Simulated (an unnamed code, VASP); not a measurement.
# Zn2Ga2O3 in VASP and in the unnamed code

File INCAR:

```
SYSTEM = Zn2Ga2O3
PREC     = Accurate       ! precision mode
ENCUT    = 600            ! plane-wave cutoff, eV
EDIFF    = 1E-7           ! SCF threshold, eV
ISMEAR   = 0              ! smearing method
SIGMA    = 0.15           ! smearing width, eV
LREAL    = .FALSE.        ! projectors in reciprocal space
LASPH    = .TRUE.         ! aspherical terms in the spheres
NELM     = 100            ! most SCF steps
ALGO     = Normal         ! electronic algorithm
ISIF     = 3              ! what is computed and relaxed
LWAVE    = .FALSE.        ! write WAVECAR
LCHARG   = .FALSE.        ! write CHGCAR
GGA      = PE             ! functional
IBRION   = 2              ! ionic algorithm
NSW      = 36             ! ionic steps
EDIFFG   = -0.08          ! ionic threshold
```

The input KPOINTS:

```
regular mesh
0
G
  4 4 1
  0 0 0
```

Contents of POSCAR:

```
Zn2Ga2O3
1.0
    3.0800000000      0.0000000000      0.0000000000
   -1.5400000000      2.6673582400      0.0000000000
    0.0000000000      0.0000000000     10.8500000000
Zn Ga O
2 2 3
Direct
    0.3333333300      0.6666666700      0.3800000000
    0.6666666700      0.3333333300      0.6200000000
    0.3333333300      0.6666666700      0.0950000000
    0.6666666700      0.3333333300      0.9050000000
    0.6666666700      0.3333333300      0.1800000000
    0.3333333300      0.6666666700      0.8200000000
    0.0000000000      0.0000000000      0.0000000000
```

Input for the unnamed code:

```yaml
crystal:
  lattice:
    - [3.08, 0.0, 0.0]
    - [-1.54, 2.66735824, 0.0]
    - [0.0, 0.0, 10.85]
  atoms:
    - { symbol: Zn, position: [0.33333333, 0.66666667, 0.38] }
    - { symbol: Zn, position: [0.66666667, 0.33333333, 0.62] }
    - { symbol: Ga, position: [0.33333333, 0.66666667, 0.095] }
    - { symbol: Ga, position: [0.66666667, 0.33333333, 0.905] }
    - { symbol: O, position: [0.66666667, 0.33333333, 0.18] }
    - { symbol: O, position: [0.33333333, 0.66666667, 0.82] }
    - { symbol: O, position: [0.0, 0.0, 0.0] }
basis:
  ecutwfc: 420
kpoints:
  mp_grid: { grid: [4, 4, 1] }
hamiltonian:
  xc: pbe
scf:
  occupations: { method: gaussian, width: 0.15 }
  lower_state_search: "off"
output:
  forces: true
  stress: true
  eigenvalues: true
relax:
  adjacent_minimum: "off"
  f_tol: 0.08
  max_steps: 16
  cell: { stress_tol: 0.8 }
```

Alike in both runs: task relaxation of cell and atoms; functional PBE; k mesh 4 × 4 × 1; occupations gaussian, width 0.15 eV; no spin polarisation.

|  | VASP | unnamed code |
| --- | --- | --- |
| version | VASP 6.6.1 | unnamed code |
| potentials or method | VASP PAW PBE potentials, release 64 (Zn, Ga_d, O) | scalar-relativistic, plane waves, PAW |
| plane-wave cutoff (eV) | 600 | 420 |
| valence electrons in the cell | 68 | 68 |

|  | VASP | unnamed code | unnamed code less VASP |
| --- | --- | --- | --- |
| gap on the k mesh at the Fermi level, each at its own relaxed structure (eV) | none | none | - |
| relaxed volume (Å³/atom) | 14.35 | 14.77 | +0.417 |
| relaxed length of the cell vector where the two differ most in proportion (Å) | 12.997 | 13.443 | +0.4467 |

A gap of «none» marks a metal or a gap that the smearing closes.

The k mesh is coarse, so the values compare programs but aren't converged.

Time and hardware:

- unnamed code: 30 s of wall time on 1 thread of an Intel Xeon at 2.7 GHz, started by `dft run input.yaml --threads 1 --pin off --max-ram 2560MiB --backend cpu --events-out ev --progress --plain --runs-dir out`.

Each time is that of a single run on a host shared with other jobs, which can slow it. The unnamed code's time covers its whole relaxation, of 12 steps. The unnamed code was a development build. These times show the scale of the cost.
